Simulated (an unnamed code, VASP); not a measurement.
# One calculation of Bi2Te3, two programs

```
Bi Te
1.0
     2.20850    1.27508    9.74774
    -2.20850    1.27508    9.74774
     0.00000   -2.55016    9.74774
Bi Te
2 3
Direct
  0.81200 0.81200 0.81200
  0.40200 0.40200 0.40200
  0.61100 0.61100 0.61100
  0.20000 0.20000 0.20000
  0.00000 0.00000 0.00000
```

Change from the starting cell: zz strain of -2 %.

Alike in both runs: task single point; functional LDA; k mesh 8 × 8 × 8; occupations fermi-dirac, width 0.08 eV; no spin polarisation.

|  | VASP | unnamed code |
| --- | --- | --- |
| version | VASP 6.6.1 | unnamed code |
| potentials or method | VASP PAW LDA potentials, release 64 (Bi_d, Te), cutoff 520 eV | all-electron LAPW, scalar-relativistic |

|  | VASP | unnamed code | unnamed code less VASP |
| --- | --- | --- | --- |
| pressure (GPa) | -0.8 | -0.9 | -0.04 |
| traceless stress, the component that is largest in VASP (GPa) | -0.43 | -0.43 | +0.004 |
| rms of the force components (eV/Å) | 0.484 | 0.475 | -0.0092 |

LDA's correlation is that of Perdew and Zunger in VASP and of Perdew and Wang (1992) in the unnamed code. Atom by atom the forces differ by 0.011 eV/Å (rms over components). The unnamed code ran all-electron here, and VASP with PAW potentials.

Neither program's run includes spin-orbit coupling.

Run times:

|  | VASP | unnamed code |
| --- | --- | --- |
| wall time | not given | 75 s |
| run on | 1 core | 2 threads |
| processor | Intel Xeon Platinum 8375C (Ice Lake) | Intel Xeon 6975P-C (Granite Rapids) |
| launch command | `mpirun -np 1 vasp_std > vasp.out` | `dft run input.yaml --threads 2 --pin off --max-ram 8192MiB --backend cpu --events-out ev --progress --plain --runs-dir out` |

Each run was timed once on a shared host, so it is rough. A run may also have computed things that aren't shown. The unnamed code was a development build. These times show the scale of the cost.
